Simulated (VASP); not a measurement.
# SnO (Aem2) in VASP: notebook

The runs below take SnO through single point, with PBEsol.

All numbers are computed with VASP 6.6.1; they aren't measurements. Logs are shortened: lines on timing, memory, paths and dates and some standing lists are left out, and cuts for length are marked.

## Step 1: The cell of the first run

Symmetry: Aem2, No. 39, orthorhombic system. The conventional cell has a = 9.495 Å, b = 5.381 Å, c = 5.381 Å, α = 90.00°, β = 90.00°, γ = 90.00°. Within 2.8 Å of Sn (site symmetry m) lie 4 O at 2.13 Å. Sn (site symmetry m) has 4 O at 2.33 Å within 3.1 Å. O (site symmetry 2) has 4 Sn at 2.33 Å and 4 O at 2.69 Å within 3.1 Å. O (site symmetry 2) has 4 Sn at 2.13 Å and 4 O at 2.69 Å within 2.8 Å.

## Step 2: Single point, PBEsol (atoms displaced along a vibrational mode)

The input, INCAR:

```
SYSTEM = SnO
PREC     = Accurate       ! precision mode
ENCUT    = 520            ! plane-wave cutoff, eV
EDIFF    = 1E-6           ! SCF threshold, eV
ISMEAR   = 0              ! smearing method
SIGMA    = 0.15           ! smearing width, eV
LREAL    = .FALSE.        ! projectors in reciprocal space
LASPH    = .TRUE.         ! aspherical terms in the spheres
NELM     = 60             ! most SCF steps
ALGO     = Normal         ! electronic algorithm
ISIF     = 2              ! what is computed and relaxed
LWAVE    = .FALSE.        ! write WAVECAR
LCHARG   = .FALSE.        ! write CHGCAR
GGA      = PS             ! functional
NBANDS   = 50             ! bands
```

The input, KPOINTS:

```
regular mesh
0
G
  10 10 4
  0 0 0
```

The input, POSCAR:

```
SnO
1.0
    2.6904552953     -2.6904757091      0.0000000000
    2.6904552953      2.6904757091      0.0000000000
    0.0000000000      0.0000000000      9.4948198460
Sn O
4 4
Direct
    0.9991926295      0.0008073705      0.9787980982
    0.0008124089      0.9991875911      0.5209263329
    0.5008124089      0.4991875911      0.2360736671
    0.4991926295      0.5008073705      0.7782019018
    0.0007606133      0.4992393867      0.3785000000
    0.9992020031      0.5007979969      0.8785000000
    0.5007606133      0.9992393867      0.3785000000
    0.4992020031      0.0007979969      0.8785000000
```

Potentials or basis: VASP PAW PBE potentials, release 64 (Sn_d, O).

Started as:

```sh
> cat potpaw_PBE.64/Sn_d/POTCAR potpaw_PBE.64/O/POTCAR > POTCAR
> mpirun -np 1 vasp_std > vasp.out
```

OUTCAR:

```text
SYSTEM = SnO
   PREC = Accurate
   ENCUT = 520
   EDIFF = 1E-6
   ISMEAR = 0
   LREAL = .FALSE.
   LASPH = .TRUE.
   NELM = 60
   ISIF = 2
   GGA = PS

 ion  position               nearest neighbor table
   1  0.999  0.001  0.979-   6 2.13   8 2.13   8 2.13   6 2.13   4 3.30   4 3.30   4 3.30   4 3.30
                             3 3.63   3 3.63   3 3.63   3 3.64
   2  0.001  0.999  0.521-   5 2.33   7 2.33   5 2.33   7 2.33   4 3.63   4 3.63   4 3.63   4 3.64

   3  0.501  0.499  0.236-   5 2.33   7 2.33   7 2.33   5 2.33   1 3.63   1 3.63   1 3.63   1 3.64

   4  0.499  0.501  0.778-   6 2.13   8 2.13   6 2.13   8 2.13   1 3.30   1 3.30   1 3.30   1 3.30
                             2 3.63   2 3.63   2 3.63   2 3.64
   5  0.001  0.499  0.379-   2 2.33   3 2.33   2 2.33   3 2.33
   6  0.999  0.501  0.879-   1 2.13   4 2.13   1 2.13   4 2.13
   7  0.501  0.999  0.379-   2 2.33   3 2.33   2 2.33   3 2.33
   8  0.499  0.001  0.879-   1 2.13   4 2.13   4 2.13   1 2.13

  LATTYP: Found a simple tetragonal cell.
 ALAT       =     3.8048928023
 C/A-ratio  =     2.4954237450

  Lattice vectors:

 A1 = (   2.6904552953,  -2.6904757091,   0.0000000000)
 A2 = (   2.6904552953,   2.6904757091,   0.0000000000)
 A3 = (   0.0000000000,   0.0000000000,   9.4948198460)

Analysis of symmetry for initial positions (statically):
=====================================================================
 Subroutine PRICEL returns:
 Original cell was already a primitive cell.

 Routine SETGRP: Setting up the symmetry group for a
 simple tetragonal supercell.

 Subroutine GETGRP returns: Found  4 space group operations
 (whereof  2 operations were pure point group operations)
 out of a pool of 16 trial point group operations.

The static configuration has the point symmetry C_1h.
 The point group associated with its full space group is C_2v.

Analysis of symmetry for dynamics (positions and initial velocities):
=====================================================================
 Subroutine PRICEL returns:
 Original cell was already a primitive cell.

 Routine SETGRP: Setting up the symmetry group for a
 simple tetragonal supercell.

 Subroutine GETGRP returns: Found  4 space group operations
 (whereof  2 operations were pure point group operations)
 out of a pool of 16 trial point group operations.

The dynamic configuration has the point symmetry C_1h.
 The point group associated with its full space group is C_2v.

 Subroutine INISYM returns: Found  4 space group operations
 (whereof  2 operations are pure point group operations),
 and found     1 'primitive' translations

[... 112 lines left out ...]
   ISIF   =      2    stress and relaxation
   ISYM   =      2    0-nonsym 1-usesym 2-fastsym
   POTIM  = 0.5000    time-step for ionic-motion
   TEBEG  =    0.0;   TEEND  =   0.0 temperature during run
   PSTRESS=    0.0 pullay stress
   NELECT =      80.0000    total number of electrons
   NUPDOWN=      -1.0000    fix difference up-down
   EMIN   =  10.00;   EMAX   =-10.00  energy-range for DOS
   EFERMI =   0.00;   METHOD = LEGACY
   ISMEAR =     0;   SIGMA  =   0.15  broadening in eV -4-tet -1-fermi 0-gaus
   EFERMI_NEDOS =   21; number of points for ismear=-14 and -15
   IALGO  =     38    algorithm
   IMIX   =      4    mixing-type and parameters
     AMIX     =   0.40;   BMIX     =  1.00
     AMIX_MAG =   1.60;   BMIX_MAG =  1.00
  volume/ion in A,a.u.               =      17.18       115.95
  Fermi-wavevector in a.u.,A,eV,Ry     =   1.366829  2.582933 25.418710  1.868223
  Thomas-Fermi vector in A             =   2.492936
   LORBIT       =      0    0 simple, 1 ext, 2 COOP (PROOUT), +10 PAW based schemes
   GGA     = PS    functional components
   LHFCALC =     F    Hartree Fock is set to
   AEXX    =    0.0000 exact exchange contribution
   IVDW    =     0    specifies the selected vdW correction
   LEPSILON=     F    determine dielectric tensor
   LRPA    =     F    only Hartree local field effects (RPA)
 non-spin polarized calculation
 Gauss-broadening in eV      SIGMA  =   0.15
  energy-cutoff  :      520.00
  volume of cell :      137.46
 maximum number of plane-waves:      3732
   NGX = 15   NGY = 15   NGZ = 35

 number of electron      79.9999984 magnetization

 Free energy of the ion-electron system (eV)
  ---------------------------------------------------
  ext. energy  EPLUGINS =         0.00000000
  ---------------------------------------------------
  free energy    TOTEN  =       -47.06188697 eV

  energy without entropy =      -47.06007177  energy(sigma->0) =      -47.06097937

 E-fermi :   7.0324     XC(G=0): -10.6043

 val. band max:        7.0282013423   @ k =   0.5000   0.5000   0.0000
 cond. band min:       7.2806759288   @ k =   0.5000   0.5000   0.2500
 fundamental gap:      0.2524745865
 Fermi energy:         7.0323956336

 k-point     1 :       0.0000    0.0000    0.0000
  band No.  band energies     occupation
      1     -15.6891      2.00000
      2     -15.0521      2.00000
      3     -14.7247      2.00000
      4     -14.7247      2.00000
      5     -14.6713      2.00000
      6     -14.6414      2.00000
[... 1261 lines left out ...]
     49      12.7131      0.00000
     50      13.7711      0.00000

 [... further k-points ...]

------------------------ aborting loop because EDIFF is reached ----------------------------------------

  FORCE on cell =-STRESS in cart. coord.  units (eV):
  Direction    XX          YY          ZZ          XY          YZ          ZX
  --------------------------------------------------------------------------------------
  -------------------------------------------------------------------------------------
  Total        4.0080096      4.0072391     -1.7773346      0.0000000      0.0000000      0.0000000
  in kB       46.7162269     46.7072459    -20.7161090      0.0000000      0.0000000      0.0000000
  external PRESSURE =      24.2357879 kB  Pullay stress =       0.0000000 kB

 VOLUME and BASIS-vectors are now :
 -----------------------------------------------------------------------------
  energy-cutoff  :      520.00
  volume of cell :      137.46
      direct lattice vectors                 reciprocal lattice vectors
     2.690455295 -2.690475709  0.000000000     0.185842151 -0.185840741  0.000000000
     2.690455295  2.690475709  0.000000000     0.185842151  0.185840741  0.000000000
     0.000000000  0.000000000  9.494819846     0.000000000  0.000000000  0.105320587

 POSITION                                       TOTAL-FORCE (eV/Angst)
 -----------------------------------------------------------------------------------
      2.69046     -2.68613      9.29351         0.000000     -0.002647      3.615471
      2.69046      2.68610      4.94610         0.000000      0.003180     -3.081056
      2.69046     -0.00437      2.24148         0.000000      0.003180      3.081056
      2.69046      0.00434      7.38889         0.000000     -0.002647     -3.615471
      1.34523      1.34115      3.59379         0.000000      0.001491      0.000000
      4.03568     -1.34094      8.34120         0.000000     -0.002024      0.000000
      4.03568      1.34115      3.59379         0.000000      0.001491      0.000000
      1.34523     -1.34094      8.34120         0.000000     -0.002024      0.000000
 -----------------------------------------------------------------------------------
    total drift:                                0.000000      0.000048     -0.000008

  FREE ENERGIE OF THE ION-ELECTRON SYSTEM (eV)
  ---------------------------------------------------
  free  energy   TOTEN  =       -47.0618869695 eV

  energy  without entropy=      -47.0600717662  energy(sigma->0) =      -47.06097937
```

OSZICAR:

```text
N       E                     dE             d eps       ncg     rms          rms(c)
DAV:   1     0.105939459628E+04    0.10594E+04   -0.37182E+04 10062   0.248E+03
DAV:   2     0.163253796114E+03   -0.89614E+03   -0.85711E+03  9436   0.694E+02
DAV:   3    -0.361656326261E+02   -0.19942E+03   -0.19005E+03 10560   0.251E+02
DAV:   4    -0.532453415784E+02   -0.17080E+02   -0.16718E+02 11006   0.770E+01
DAV:   5    -0.538586866897E+02   -0.61335E+00   -0.61156E+00 10786   0.148E+01    0.154E+01
DAV:   6    -0.471633202976E+02    0.66954E+01   -0.25781E+01 15232   0.493E+01    0.701E+00
DAV:   7    -0.471608669806E+02    0.24533E-02   -0.42877E+00 10614   0.941E+00    0.369E+00
DAV:   8    -0.470839004350E+02    0.76967E-01   -0.61792E-01 12960   0.451E+00    0.135E+00
DAV:   9    -0.470606080315E+02    0.23292E-01   -0.64037E-02 14876   0.234E+00    0.357E-01
DAV:  10    -0.470617236183E+02   -0.11156E-02   -0.12465E-02 11194   0.635E-01    0.174E-01
DAV:  11    -0.470619813964E+02   -0.25778E-03   -0.23464E-03 12538   0.306E-01    0.814E-02
DAV:  12    -0.470618838667E+02    0.97530E-04   -0.36938E-04 13804   0.140E-01    0.209E-02
DAV:  13    -0.470618893853E+02   -0.55186E-05   -0.69779E-05 12414   0.664E-02    0.142E-02
DAV:  14    -0.470618869995E+02    0.23857E-05   -0.16839E-05 13656   0.345E-02    0.420E-03
DAV:  15    -0.470618869695E+02    0.29997E-07   -0.18789E-06  7392   0.982E-03
   1 F= -.47061887E+02 E0= -.47060979E+02  d E =-.181520E-02
```

It took 11 min on 1 thread of Intel Xeon Platinum 8488C (Sapphire Rapids), shared host; peak memory 0.54 GiB.

Results:

```yaml
Free_energy: -47.0619 eV
Pressure: 2.4 GPa
Largest_force: 3.615 eV/Å
Band_gap_on_the_k_mesh: 0.17 eV (least direct gap 0.94 eV)
```

Forces on the atoms (eV/Å):
```
Sn   0.000 -0.003  3.615
Sn   0.000  0.003 -3.081
Sn   0.000  0.003  3.081
Sn   0.000 -0.003 -3.615
O    0.000  0.001  0.000
O    0.000 -0.002  0.000
O    0.000  0.001  0.000
O    0.000 -0.002  0.000
```

Caveat: the cell differs from its parent crystal (atoms displaced along a vibrational mode); the stress differs along the axes, from -2 to 5 GPa; semilocal functionals underestimate gaps, and a narrow one can read as zero; the PAW data sets were made with another functional, which shifts forces and pressure a little; spin-orbit coupling is left out, which moves the levels of the heavy elements.

## Step 3: Single point, PBEsol (atoms displaced along a vibrational mode)

The input, INCAR:

```
SYSTEM = SnO
PREC = Accurate ; ENCUT = 520
EDIFF = 1E-6 ; ISMEAR = 0
SIGMA = 0.15 ; LREAL = .FALSE.
LASPH = .TRUE. ; NELM = 60
ALGO = Normal ; ISIF = 2
LWAVE = .FALSE. ; LCHARG = .FALSE.
GGA = PS ; NBANDS = 50
```

The input, KPOINTS:

```
Automatic mesh
0
G
  10 10 4
  0 0 0
```

The input, POSCAR:

```
SnO
1.0
    2.6904552953     -2.6904757091      0.0000000000
    2.6904552953      2.6904757091      0.0000000000
    0.0000000000      0.0000000000      9.4948198460
Sn O
4 4
Direct
    0.9991882209      0.0008117791      1.0156603035
    0.0008080003      0.9991919997      0.4840641275
    0.5008080003      0.4991919997      0.2729358724
    0.4991882209      0.5008117791      0.7413396964
    0.0007933239      0.4992066761      0.3785000000
    0.9992347137      0.5007652863      0.8785000000
    0.5007933239      0.9992066761      0.3785000000
    0.4992347137      0.0007652863      0.8785000000
```

Potentials or basis: VASP PAW PBE potentials, release 64 (Sn_d, O).

Started as:

```sh
> cat potpaw_PBE.64/Sn_d/POTCAR potpaw_PBE.64/O/POTCAR > POTCAR
> mpirun -np 1 vasp_std > vasp.out
```

Wall time 11 min (1 thread of Intel Xeon Platinum 8488C (Sapphire Rapids), shared host); peak memory 0.55 GiB.

It converged, with:

```
Free energy            : -47.6532 eV
Pressure               : 1.5 GPa
Largest force          : 2.746 eV/Å
Band gap on the k mesh : 0.07 eV (least direct gap 1.31 eV)
```

Forces in eV/Å, atoms in the order of the input:
```
Sn   0.000 -0.003 -2.372
Sn   0.000  0.003  2.746
Sn   0.000  0.003 -2.746
Sn   0.000 -0.003  2.372
O    0.000  0.002  0.000
O    0.000 -0.001  0.000
O    0.000  0.002  0.000
O    0.000 -0.001  0.000
```

Stress tensor (GPa, compression positive):
```
 2.77  0.00  0.00
 0.00  2.77  0.00
 0.00  0.00 -1.09
```

Levels at points of the mesh, in eV from the valence-band top:
```csv
k point,band 37,band 38,band 39,band 40,band 41,band 42,band 43,band 44
"(0.00, 0.00, 0.00)",-1.97,-1.84,-1.84,-0.16,1.91,2.21,2.98,2.98
"(0.50, 0.00, 0.00)",-2.49,-2.49,-1.50,-1.50,2.72,2.72,3.50,3.50
"(0.50, 0.50, 0.00)",-1.65,-1.65,-1.24,-1.24,0.07,0.07,2.45,2.45
"(0.00, 0.00, 0.50)",-1.84,-1.84,-0.51,-0.40,1.27,2.16,3.55,3.55
"(0.50, 0.00, 0.50)",-2.03,-2.03,-1.90,-1.90,2.96,2.96,3.23,3.23
"(0.50, 0.50, 0.50)",-2.03,-2.03,-1.24,-1.24,0.91,0.91,1.08,1.08
```

Caveat: the cell differs from its parent crystal (atoms displaced along a vibrational mode); the smearing spreads over this small gap; semilocal functionals underestimate gaps, and a narrow one can read as zero; the PAW data sets were made with another functional, which shifts forces and pressure a little; spin-orbit coupling is left out, which moves the levels of the heavy elements.

The gap in the log of VASP goes by the Fermi energy; the results here count the filled bands.